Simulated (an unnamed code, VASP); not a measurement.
## Au: VASP beside the unnamed code

```
Au
1.0
     3.80620    0.00000    0.00000
     0.00000    3.80620    0.00000
     0.00000    0.00000   28.00931
Au
1
Direct
  0.00000 0.50000 0.68348
```

Alike in both runs: task single point; functional PBE; k mesh 7 × 7 × 1; occupations gaussian, width 0.05 eV; collinear spin.

|  | VASP | unnamed code |
| --- | --- | --- |
| version | VASP 6.6.1 | unnamed code |
| potentials or method | VASP PAW PBE potentials, release 64 (Au), cutoff 400 eV | scalar-relativistic, plane waves, PAW |
| valence electrons in the cell | 11 | 19 |

The unnamed code gave:

* gap on the k mesh at the Fermi level (eV): none
* net moment per atom (μB): 0.00
* work function, face that differs most (eV): 5.87

Question: Which values does VASP return?

Answer: gap on the k mesh at the Fermi level (eV): none; net moment per atom (μB): 0.00; work function, face that differs most (eV): 5.88.

A gap of «none» marks a metal or a gap that the smearing closes. With one functional, cell and mesh, what is left measures potentials, basis and numerics. VASP's potentials hold 11 valence electrons a cell and the unnamed code's 19, so a difference there can come from the potentials and not from the codes. The unnamed code's warnings: seeded moment not kept, stability check not made.

Spin-orbit coupling is off throughout.

Time and hardware:

|  | VASP | unnamed code |
| --- | --- | --- |
| wall time | not given | 11 s |
| run on | 1 core | 2 threads |
| processor | Intel Xeon Platinum 8488C (Sapphire Rapids) | Arm Neoverse V1 |
| launch command | `mpirun -np 1 vasp_std > vasp.out` | `dft run input.yaml --threads 2 --pin off --max-ram 4423MiB --backend cpu --events-out ev --progress --plain --runs-dir out` |

Each run was timed once on a host shared with other jobs, which can slow it. A run may also have computed things that aren't shown. The unnamed code was a development build. These times show the scale of the cost.
